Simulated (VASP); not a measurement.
# TaHO2 (Pmn2_1) in VASP: single point with PBE

Aim: the single point of TaHO2 with PBE.

Program: VASP 6.6.1. These are calculated values, not measurements. Logs are shortened: lines on timing, memory, paths and dates and some standing lists are left out, and cuts for length are marked.

## 1. The cell of the first run

The structure is orthorhombic, space group Pmn2_1 (No. 31). The conventional cell has a = 2.954 Å, b = 5.051 Å, c = 5.115 Å, α = 90.00°, β = 90.00°, γ = 90.00°. Ta (site symmetry m) has 6 O at 2.12 to 2.15 Å within 2.8 Å. H (site symmetry m) has 2 O at 1.08 to 1.39 Å within 1.4 Å. Within 1.9 Å of O (site symmetry m) lie 1 H at 1.39 Å. Within 1.4 Å of O (site symmetry m) lie 1 H at 1.08 Å.

## 2. Single point, PBE

Contents of INCAR:

```
SYSTEM = TaHO2
PREC = Accurate ; ENCUT = 700
EDIFF = 1E-6 ; ISMEAR = 0
SIGMA = 0.1 ; LREAL = .FALSE.
LASPH = .TRUE. ; NELM = 120
ALGO = Normal ; ISIF = 2
LWAVE = .FALSE. ; LCHARG = .TRUE.
GGA = PE ; LELF = .TRUE.
LVHAR = .TRUE. ; NBANDS = 36
GGA_COMPAT = .FALSE.
```

Contents of KPOINTS:

```
Automatic mesh
0
G
  6 4 4
  0 0 0
```

Contents of POSCAR:

```
TaHO2
1.0
    2.9537114620      0.0000000000      0.0000000000
    0.0000000000      5.0510613784      0.0000000000
    0.0000000000      0.0000000000      5.1153240445
Ta H O
2 2 4
Direct
    0.5000000000      0.0003171571      0.2498812571
    0.0000000000      0.9996828429      0.7498812571
    0.0000000000      0.5262663172      0.0836075949
    0.5000000000      0.4737336828      0.5836075949
    0.0000000000      0.2507326440      0.0828248464
    0.5000000000      0.2605411169      0.5836901160
    0.0000000000      0.7394588831      0.0836901160
    0.5000000000      0.7492673560      0.5828248464
```

Potentials or basis: VASP PAW PBE potentials, release 64 (Ta_sv_GW, H, O).

Command:

```console
> cat potpaw_PBE.64/Ta_sv_GW/POTCAR potpaw_PBE.64/H/POTCAR potpaw_PBE.64/O/POTCAR > POTCAR
> mpirun -np 1 vasp_std > vasp.out
```

OUTCAR:

```text
SYSTEM = TaHO2
   PREC = Accurate
   ENCUT = 700
   EDIFF = 1E-6
   ISMEAR = 0
   LREAL = .FALSE.
   LASPH = .TRUE.
   NELM = 120
   ISIF = 2
   GGA = PE

 ion  position               nearest neighbor table
   1  0.500  0.000  0.250-   8 2.12   5 2.12   5 2.12   7 2.15   7 2.15   6 2.15   2 2.95   2 2.95
                             2 2.95   2 2.95
   2  0.000  1.000  0.750-   5 2.12   8 2.12   8 2.12   6 2.15   6 2.15   7 2.15   1 2.95   1 2.95
                             1 2.95   1 2.95
   3  0.000  0.526  0.084-   7 1.08   5 1.39
   4  0.500  0.474  0.584-   6 1.08   8 1.39
   5  0.000  0.251  0.083-   3 1.39   2 2.12   1 2.12   1 2.12
   6  0.500  0.261  0.584-   4 1.08   2 2.15   2 2.15   1 2.15
   7  0.000  0.739  0.084-   3 1.08   1 2.15   1 2.15   2 2.15
   8  0.500  0.749  0.583-   4 1.39   1 2.12   2 2.12   2 2.12

  LATTYP: Found a simple orthorhombic cell.
 ALAT       =     2.9537114620
 B/A-ratio  =     1.7100727147
 C/A-ratio  =     1.7318292969

  Lattice vectors:

 A1 = (   2.9537114620,   0.0000000000,   0.0000000000)
 A2 = (   0.0000000000,   5.0510613784,   0.0000000000)
 A3 = (   0.0000000000,   0.0000000000,   5.1153240445)

Analysis of symmetry for initial positions (statically):
=====================================================================
 Subroutine PRICEL returns:
 Original cell was already a primitive cell.

 Routine SETGRP: Setting up the symmetry group for a
 simple orthorhombic supercell.

 Subroutine GETGRP returns: Found  4 space group operations
 (whereof  2 operations were pure point group operations)
 out of a pool of  8 trial point group operations.

The static configuration has the point symmetry C_1h.
 The point group associated with its full space group is C_2v.

Analysis of symmetry for dynamics (positions and initial velocities):
=====================================================================
 Subroutine PRICEL returns:
 Original cell was already a primitive cell.

 Routine SETGRP: Setting up the symmetry group for a
 simple orthorhombic supercell.

 Subroutine GETGRP returns: Found  4 space group operations
 (whereof  2 operations were pure point group operations)
 out of a pool of  8 trial point group operations.

The dynamic configuration has the point symmetry C_1h.
 The point group associated with its full space group is C_2v.

 Subroutine INISYM returns: Found  4 space group operations
 (whereof  2 operations are pure point group operations),
 and found     1 'primitive' translations

----------------------------------------------------------------------------------------

                                     Primitive cell

  volume of cell :      76.3175

  direct lattice vectors                    reciprocal lattice vectors
     2.953711462  0.000000000  0.000000000     0.338557104  0.000000000  0.000000000
     0.000000000  5.051061378  0.000000000     0.000000000  0.197978192  0.000000000
     0.000000000  0.000000000  5.115324045     0.000000000  0.000000000  0.195491037

  length of vectors
     2.953711462  5.051061378  5.115324045     0.338557104  0.197978192  0.195491037

  position of ions in fractional coordinates (direct lattice)
     0.500000000  0.000317157  0.249881257
     0.000000000  0.999682843  0.749881257
     0.000000000  0.526266317  0.083607595
     0.500000000  0.473733683  0.583607595
     0.000000000  0.250732644  0.082824846
     0.500000000  0.260541117  0.583690116
     0.000000000  0.739458883  0.083690116
     0.500000000  0.749267356  0.582824846

  ion indices of the primitive-cell ions
   primitive index   ion index
                 1           1
                 2           2
                 3           3
                 4           4
                 5           5
                 6           6
                 7           7
                 8           8

----------------------------------------------------------------------------------------

 KPOINTS: Automatic mesh

Automatic generation of k-mesh.
 Grid dimensions read from file:
 generate k-points for:    6    4    4

 Generating k-lattice:

  Cartesian coordinates                     Fractional coordinates (reciprocal lattice)
     0.056426184  0.000000000  0.000000000     0.166666667  0.000000000  0.000000000
     0.000000000  0.049494548  0.000000000     0.000000000  0.250000000  0.000000000
     0.000000000  0.000000000  0.048872759     0.000000000  0.000000000  0.250000000

  Length of vectors
     0.056426184  0.049494548  0.048872759

  Shift w.r.t. Gamma in fractional coordinates (k-lattice)
     0.000000000  0.000000000  0.000000000

 Subroutine IBZKPT returns following result:
 ===========================================

 Found     36 irreducible k-points:

 Following reciprocal coordinates:
            Coordinates               Weight
  0.000000  0.000000  0.000000      1.000000
  0.166667  0.000000  0.000000      2.000000
  0.333333  0.000000  0.000000      2.000000
  0.500000  0.000000  0.000000      1.000000
  0.000000  0.250000  0.000000      2.000000
  0.166667  0.250000  0.000000      4.000000
[... 16 lines left out ...]
  0.333333  0.500000  0.250000      4.000000
  0.500000  0.500000  0.250000      2.000000
 [... further k-points ...]
   k-points           NKPTS =     36   k-points in BZ     NKDIM =     36   number of bands    NBANDS=     36
   number of dos      NEDOS =    301   number of ions     NIONS =      8
   total plane-waves  NPLWV =  64512
   dimension x,y,z NGX =    28 NGY =   48 NGZ =   48
   dimension x,y,z NGXF=    56 NGYF=   96 NGZF=   96
   ions per type =               2   2   4
   NGX,Y,Z   is equivalent  to a cutoff of  15.76, 15.80, 15.60 a.u.
   NGXF,Y,Z  is equivalent  to a cutoff of  31.52, 31.60, 31.20 a.u.
 SYSTEM =  TaHO2
   PREC   = accura    normal or accurate (medium, high low for compatibility)
   ISTART =      0    job   : 0-new  1-cont  2-samecut
   ICHARG =      2    charge: 1-file 2-atom 10-const
   ISPIN  =      1    spin polarized calculation?
   LNONCOLLINEAR =      F non collinear calculations
   LSORBIT =      F    spin-orbit coupling
   LASPH  =      T    aspherical Exc in radial PAW
   ENCUT  =  700.0 eV  51.45 Ry    7.17 a.u.   6.37 10.90 11.04*2*pi/ulx,y,z
   NELM   =    120;   NELMIN=  2; NELMDL= -5     # of ELM steps
   EDIFF  = 0.1E-05   stopping-criterion for ELM
   LREAL  =      F    real-space projection
[... 7 lines left out ...]
   TEBEG  =    0.0;   TEEND  =   0.0 temperature during run
   PSTRESS=    0.0 pullay stress
   NELECT =      52.0000    total number of electrons
   NUPDOWN=      -1.0000    fix difference up-down
   EMIN   =  10.00;   EMAX   =-10.00  energy-range for DOS
   EFERMI =   0.00;   METHOD = LEGACY
   ISMEAR =     0;   SIGMA  =   0.10  broadening in eV -4-tet -1-fermi 0-gaus
   EFERMI_NEDOS =   21; number of points for ismear=-14 and -15
   IALGO  =     38    algorithm
   IMIX   =      4    mixing-type and parameters
     AMIX     =   0.40;   BMIX     =  1.00
     AMIX_MAG =   1.60;   BMIX_MAG =  1.00
  volume/ion in A,a.u.               =       9.54        64.38
  Fermi-wavevector in a.u.,A,eV,Ry     =   1.440571  2.722284 28.235418  2.075245
  Thomas-Fermi vector in A             =   2.559300
   LORBIT       =      0    0 simple, 1 ext, 2 COOP (PROOUT), +10 PAW based schemes
   GGA     = PE    functional components
   LHFCALC =     F    Hartree Fock is set to
   AEXX    =    0.0000 exact exchange contribution
   IVDW    =     0    specifies the selected vdW correction
   LEPSILON=     F    determine dielectric tensor
   LRPA    =     F    only Hartree local field effects (RPA)
 non-spin polarized calculation
 Gauss-broadening in eV      SIGMA  =   0.10
  energy-cutoff  :      700.00
  volume of cell :       76.32
 maximum number of plane-waves:      3238
 NGX is ok and might be reduce to    28
   NGX = 13   NGY = 21   NGZ = 23

 number of electron      51.9999996 magnetization

 Free energy of the ion-electron system (eV)
  ---------------------------------------------------
  ext. energy  EPLUGINS =         0.00000000
  ---------------------------------------------------
  free energy    TOTEN  =       -70.34523181 eV

  energy without entropy =      -70.34523181  energy(sigma->0) =      -70.34523181

 E-fermi :   8.4659     XC(G=0): -11.4435

 val. band max:        8.0112042249   @ k =   0.0000   0.5000   0.0000
 cond. band min:       9.3552190319   @ k =   0.1667   0.0000   0.0000
 fundamental gap:      1.3440148070
 Fermi energy:         8.4658913518

 k-point     1 :       0.0000    0.0000    0.0000
  band No.  band energies     occupation
      1     -61.1995      2.00000
      2     -61.1279      2.00000
      3     -28.2429      2.00000
      4     -27.8887      2.00000
      5     -27.6532      2.00000
      6     -27.4449      2.00000
[... 28 lines left out ...]
     35      13.1526      0.00000
     36      14.6290      0.00000

 k-point     2 :       0.1667    0.0000    0.0000
  band No.  band energies     occupation
      1     -61.1858      2.00000
      2     -61.1237      2.00000
      3     -28.1636      2.00000
      4     -27.8429      2.00000
      5     -27.6397      2.00000
      6     -27.6085      2.00000
[... 28 lines left out ...]
     35      13.0321      0.00000
     36      16.3843      0.00000

 k-point     3 :       0.3333    0.0000    0.0000
  band No.  band energies     occupation
      1     -61.1549      2.00000
      2     -61.1189      2.00000
      3     -28.0162      2.00000
      4     -27.8538      2.00000
      5     -27.8337      2.00000
      6     -27.7323      2.00000
[... 28 lines left out ...]
     35      12.8637      0.00000
     36      17.1533      0.00000

 k-point     4 :       0.5000    0.0000    0.0000
  band No.  band energies     occupation
      1     -61.1279      2.00000
      2     -61.1279      2.00000
      3     -28.0638      2.00000
      4     -28.0638      2.00000
      5     -27.6855      2.00000
      6     -27.6855      2.00000
[... 28 lines left out ...]
     35      15.8089      0.00000
     36      15.8089      0.00000

 k-point     5 :       0.0000    0.2500    0.0000
  band No.  band energies     occupation
      1     -61.1994      2.00000
      2     -61.1279      2.00000
      3     -28.2424      2.00000
      4     -27.8908      2.00000
      5     -27.6538      2.00000
      6     -27.4449      2.00000
[... 655 lines left out ...]
 k-point    22 :       0.1667    0.5000    0.2500
  band No.  band energies     occupation
      1     -61.1768      2.00000
      2     -61.1329      2.00000
      3     -28.0708      2.00000
      4     -27.8151      2.00000
      5     -27.6765      2.00000
      6     -27.5585      2.00000
[... 28 lines left out ...]
     35      12.4976      0.00000
     36      14.4962      0.00000

 k-point    23 :       0.3333    0.5000    0.2500
  band No.  band energies     occupation
      1     -61.1496      2.00000
      2     -61.1242      2.00000
      3     -28.1064      2.00000
      4     -27.9466      2.00000
      5     -27.7366      2.00000
      6     -27.6472      2.00000
[... 28 lines left out ...]
     35      14.7080      0.00000
     36      15.4813      0.00000

 k-point    24 :       0.5000    0.5000    0.2500
  band No.  band energies     occupation
      1     -61.1279      2.00000
      2     -61.1279      2.00000
      3     -28.1667      2.00000
      4     -28.1667      2.00000
      5     -27.6604      2.00000
      6     -27.6604      2.00000
[... 28 lines left out ...]
     35      16.1697      0.00000
     36      16.1697      0.00000

 [... further k-points ...]
[... 5 lines left out ...]
  --------------------------------------------------------------------------------------
  -------------------------------------------------------------------------------------
  Total       -0.0460090     -0.0508812     -0.0601832      0.0000000      0.0000000      0.0000000
  in kB       -0.9658940     -1.0681790     -1.2634618      0.0000000      0.0000000      0.0000000
  external PRESSURE =      -1.0991783 kB  Pullay stress =       0.0000000 kB

 VOLUME and BASIS-vectors are now :
 -----------------------------------------------------------------------------
  energy-cutoff  :      700.00
  volume of cell :       76.32
      direct lattice vectors                 reciprocal lattice vectors
     2.953711462  0.000000000  0.000000000     0.338557104  0.000000000  0.000000000
     0.000000000  5.051061378  0.000000000     0.000000000  0.197978192  0.000000000
     0.000000000  0.000000000  5.115324045     0.000000000  0.000000000  0.195491037

 POSITION                                       TOTAL-FORCE (eV/Angst)
 -----------------------------------------------------------------------------------
      1.47686      0.00160      1.27822         0.000000     -0.005975     -0.000720
      0.00000      5.04946      3.83589         0.000000      0.005975     -0.000720
      0.00000      2.65820      0.42768         0.000000     -0.056991      0.000677
      1.47686      2.39286      2.98534         0.000000      0.056991      0.000677
      0.00000      1.26647      0.42368         0.000000      0.056172      0.000240
      1.47686      1.31601      2.98576         0.000000     -0.019157     -0.000197
      0.00000      3.73505      0.42810         0.000000      0.019157     -0.000197
      1.47686      3.78460      2.98134         0.000000     -0.056172      0.000240
 -----------------------------------------------------------------------------------
    total drift:                                0.000000      0.000000      0.000039

  FREE ENERGIE OF THE ION-ELECTRON SYSTEM (eV)
  ---------------------------------------------------
  free  energy   TOTEN  =       -70.3452318133 eV

  energy  without entropy=      -70.3452318133  energy(sigma->0) =      -70.34523181
```

Wall time 2.7 min (1 thread of Intel Xeon Platinum 8259CL at 2.50GHz (Skylake/Cascade Lake), shared host); peak memory 0.33 GiB.

What came out:

```
Free energy            : -70.3452 eV
Pressure               : -0.1 GPa
Largest force          : 0.057 eV/Å
Band gap on the k mesh : 1.34 eV
```

Forces on the atoms (eV/Å):
```
Ta   0.000 -0.006 -0.001
Ta   0.000  0.006 -0.001
H    0.000 -0.057  0.001
H    0.000  0.057  0.001
O    0.000  0.056  0.000
O    0.000 -0.019  0.000
O    0.000  0.019  0.000
O    0.000 -0.056  0.000
```

Caveat: spin-orbit coupling is left out, which moves the levels of the heavy elements.
